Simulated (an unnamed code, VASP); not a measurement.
# One calculation of CdInS2, two programs

File INCAR:

```
SYSTEM = CdInS2
PREC = Accurate
ENCUT = 520
EDIFF = 1E-6
ISMEAR = 0
SIGMA = 0.15
LREAL = .FALSE.
LASPH = .TRUE.
NELM = 100
ALGO = Normal
ISIF = 2
LWAVE = .FALSE.
LCHARG = .FALSE.
GGA = PE
NBANDS = 26
```

File KPOINTS:

```
Automatic mesh
0
G
  15 15 8
  0 0 0
```

The input POSCAR:

```
CdInS2
1.0
    3.8596734583      0.0000000000      0.0000000000
   -1.9298367291      3.3425752652      0.0000000000
    0.0000000000      0.0000000000      7.2160454976
Cd In S
1 1 2
Direct
    0.0000000000      0.0000000000      0.0000000000
    0.0000000000      0.0000000000      0.5000000000
    0.6666666667      0.3333333333      0.7578554487
    0.3333333333      0.6666666667      0.2421445513
```

Input for the unnamed code:

```yaml
crystal:
  lattice:
    - [3.8596734583, 0.0, 0.0]
    - [-1.9298367291, 3.3425752652, 0.0]
    - [0.0, 0.0, 7.2160454976]
  atoms:
    - { symbol: Cd, position: [0.0, 0.0, 0.0] }
    - { symbol: In, position: [0.0, 0.0, 0.5] }
    - { symbol: S, position: [0.6666666667, 0.3333333333, 0.7578554487] }
    - { symbol: S, position: [0.3333333333, 0.6666666667, 0.2421445513] }
basis:
  ecutwfc: 420
kpoints:
  mp_grid: { grid: [15, 15, 8] }
hamiltonian:
  xc: pbe
scf:
  occupations: { method: gaussian, width: 0.15 }
output:
  forces: true
  stress: true
  eigenvalues: true
```

Alike in both runs: task single point; functional PBE; k mesh 15 × 15 × 8; occupations gaussian, width 0.15 eV; no spin polarisation.

|  | VASP | unnamed code |
| --- | --- | --- |
| version | VASP 6.6.1 | unnamed code |
| potentials or method | VASP PAW PBE potentials, release 64 (Cd, In_d, S) | scalar-relativistic, plane waves, PAW |
| plane-wave cutoff (eV) | 520 | 420 |
| valence electrons in the cell | 37 | 45 |

```csv
,VASP,unnamed code,unnamed code less VASP
gap on the k mesh at the Fermi level (eV),none,none,-
pressure (GPa),-3.1,-3.3,-0.11
"traceless stress, the component that is largest in VASP (GPa)",-3.88,-3.90,-0.028
rms of the force components (eV/Å),0.011,0.002,-0.0091
```

Atom by atom the forces differ by 0.009 eV/Å (rms over components). A gap of «none» marks a metal or a gap that the smearing closes. With one functional, cell and mesh, what is left measures potentials, basis and numerics. VASP's potentials hold 37 valence electrons a cell and the unnamed code's 45, so a difference there can come from the potentials and not from the codes.

Time and hardware:

|  | unnamed code | VASP |
| --- | --- | --- |
| wall time | 13 s | not given |
| run on | 2 threads | 1 core |
| processor | Intel Xeon at 2.7 GHz | Intel Xeon 6975P-C |
| launch command | `dft run input.yaml --threads 2 --pin off --max-ram 4096MiB --backend cpu --events-out ev --progress --plain --runs-dir out` | `mpirun -np 1 vasp_std > vasp.out` |

Each time is that of a single run on a host shared with other jobs, which can slow it. A run may also have computed things that aren't shown. The unnamed code was a development build. These times show the scale of the cost.
